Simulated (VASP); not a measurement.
Here is a VASP 6.6.1 calculation.

File INCAR:

```
SYSTEM = HBr
  PREC = Accurate
  ENCUT = 500
  EDIFF = 1E-6
  ISMEAR = 1
  SIGMA = 0.1
  LREAL = .FALSE.
  LASPH = .TRUE.
  NELM = 120
  ALGO = Normal
  ISIF = 2
  LWAVE = .FALSE.
  LCHARG = .FALSE.
  GGA = CA
  NBANDS = 11
  GGA_COMPAT = .FALSE.
```

File KPOINTS:

```
regular mesh
0
G
  4 4 4
  0 0 0
```

POSCAR

```
HBr
1.0
    3.3537800000      0.0000000000      0.0000000000
    1.6768900000      4.0388100000      0.0000000000
    1.6768900000      0.0000000000      4.2544000000
H Br
1 1
Direct
    0.9834700000      0.0012600000      0.0034700000
    0.4929600000      0.9972800000      0.0112500000
```

Potentials or basis: VASP PAW LDA potentials, release 64 (H, Br).

Run with:

```bash
$ cat potpaw_LDA.64/H/POTCAR potpaw_LDA.64/Br/POTCAR > POTCAR
$ mpirun -np 1 vasp_std > vasp.out
```

**Question.** Estimate the band gap on the k mesh.

**Answer.** 1.61 eV (least direct gap 1.90 eV).

**Question.** Predict the pressure.

**Answer.** -0.4 GPa.

**Question.** Predict the largest force.

**Answer.** 1.014 eV/Å.

Stress tensor (GPa, compression positive):
```
 0.12 -0.04  0.09
-0.04 -0.69 -0.01
 0.09 -0.01 -0.63
```

Caveat: the k points lie up to 0.54 Å⁻¹ apart; forces of over 1 eV/Å act on the atoms, so gaps and moduli don't describe the material at rest. A k mesh can miss the band edges.

Time and hardware: the LDA single point behind this (2 atoms in its input) took 11 s of wall time on one MPI rank of Intel Xeon (Emerald Rapids). The host was shared with other jobs, which can slow a run.
